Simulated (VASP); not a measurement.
Input of a VASP 6.6.1 run:

Contents of INCAR:

```
SYSTEM = Si3Sn
PREC = Accurate
ENCUT = 600
EDIFF = 1E-7
ISMEAR = -1
SIGMA = 0.02
LREAL = .FALSE.
LASPH = .TRUE.
NELM = 100
ALGO = Normal
ISIF = 3
LWAVE = .FALSE.
LCHARG = .FALSE.
GGA = PE
IBRION = 2
NSW = 80
EDIFFG = -0.005
```

File KPOINTS:

```
regular mesh
0
G
  8 8 8
  0 0 0
```

Contents of POSCAR:

```
Si3Sn
1.0
    1.9269319310      1.1125146691      6.2933333333
   -1.9269319310      1.1125146691      6.2933333333
    0.0000000000     -2.2250293381      6.2933333333
Si Sn
3 1
Direct
    1.0000000000      0.0000000000      0.0000000000
    0.5000000000      0.5000000000      0.5000000000
    0.3750000000      0.3750000000      0.3750000000
    0.8750000000      0.8750000000      0.8750000000
```

Potentials or basis: VASP PAW PBE potentials, release 64 (Si, Sn_d).

Run with:

```bash
$ cat potpaw_PBE.64/Si/POTCAR potpaw_PBE.64/Sn_d/POTCAR > POTCAR
$ mpirun -np 1 vasp_std > vasp.out
```

(1) Predict the space group after relaxing (to 0.1 Å).

(2) What does it give for the relaxed cell?

(3) Predict the band gap on the k mesh.

Answers

(1) R3m (No. 160).

(2) a = 7.082 Å, b = 7.082 Å, c = 7.082 Å, α = 33.41°, β = 33.41°, γ = 33.41°.

(3) 0.19 eV (least direct gap 0.28 eV).

Caveat: spin-orbit coupling is left out, which moves the levels of the heavy elements.

Timing: the PBE cell relaxation behind this (4 atoms in its input) took 23 min of wall time on one MPI rank of Intel Xeon Platinum 8488C (Sapphire Rapids). The host was shared with other jobs, which can slow a run.
